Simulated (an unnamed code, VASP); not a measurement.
One calculation of As, two programs

```
As
1.0
     3.57162    0.00000    0.00000
    -1.78581    3.09312    0.00000
     0.00000    0.00000   20.29512
As
4
Direct
  0.33333 0.66667 0.22173
  0.66667 0.33333 0.29059
  0.66667 0.66667 0.45171
  0.00000 0.33333 0.52057
```

Alike in both runs: task single point; functional PBE; dispersion D3(BJ); k mesh 9 × 9 × 1; occupations gaussian, width 0.05 eV; no spin polarisation.

|  | VASP | unnamed code |
| --- | --- | --- |
| version | VASP 6.6.1 | unnamed code |
| potentials or method | VASP PAW PBE potentials, release 64 (As_d) | scalar-relativistic, plane waves, PAW |
| plane-wave cutoff (eV) | 400 | 420 |
| valence electrons in the cell | 60 | 60 |

|  | VASP | unnamed code | unnamed code less VASP |
| --- | --- | --- | --- |
| gap on the k mesh at the Fermi level (eV) | 0.89 | 0.90 | +0.011 |
| least direct gap on the mesh (eV) | 1.48 | 1.49 | +0.011 |
| rms of the force components (eV/Å) | 0.029 | 0.033 | +0.0034 |

Atom by atom the forces differ by 0.014 eV/Å (rms over components).

Cost of the runs:

|  | VASP | unnamed code |
| --- | --- | --- |
| wall time | not given | 4.8 s |
| run on | 1 core | 4 threads |
| processor | Intel Xeon Platinum 8488C (Sapphire Rapids) | Intel Xeon 6975P-C (Granite Rapids) |
| launch command | `mpirun -np 1 vasp_std > vasp.out` | `dft run input.yaml --threads 4 --pin off --max-ram 12288MiB --backend cpu --events-out ev --progress --plain --runs-dir out` |

Each time is that of a single run on a shared host, so it is rough. A time includes anything else that the run computed. The unnamed code was a development build. These times show the scale of the cost.
